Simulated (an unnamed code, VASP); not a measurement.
## Two plane-wave programs on Rb

```xyz
2
Lattice="4.7824 0.0000 0.0000 -2.3912 4.1417 0.0000 0.0000 0.0000 7.8860" Properties=species:S:1:pos:R:3 pbc="T T T"
Rb    0.0000    2.7611    1.9715
Rb    2.3912    1.3806    5.9145
```

Alike in both runs: functional LDA; k mesh 7 × 7 × 4; occupations fermi-dirac, width 0.1 eV; no spin polarisation.

The unnamed code relaxed the structure, and its values are those at the end. VASP's run is a single point on that final structure, the one shown.

```csv
,VASP,unnamed code
version,VASP 6.6.1,unnamed code
potentials or method,"VASP PAW LDA potentials, release 64 (Rb_sv), cutoff 520 eV","plane waves (420 eV) with PAW, scalar-relativistic"
valence electrons in the cell,18,18
```

|  | VASP | unnamed code | unnamed code less VASP |
| --- | --- | --- | --- |
| pressure (GPa) | 0.0 | 0.0 | 0.00 |

LDA's correlation is that of Perdew and Zunger in VASP and of Perdew and Wang (1992) in the unnamed code.
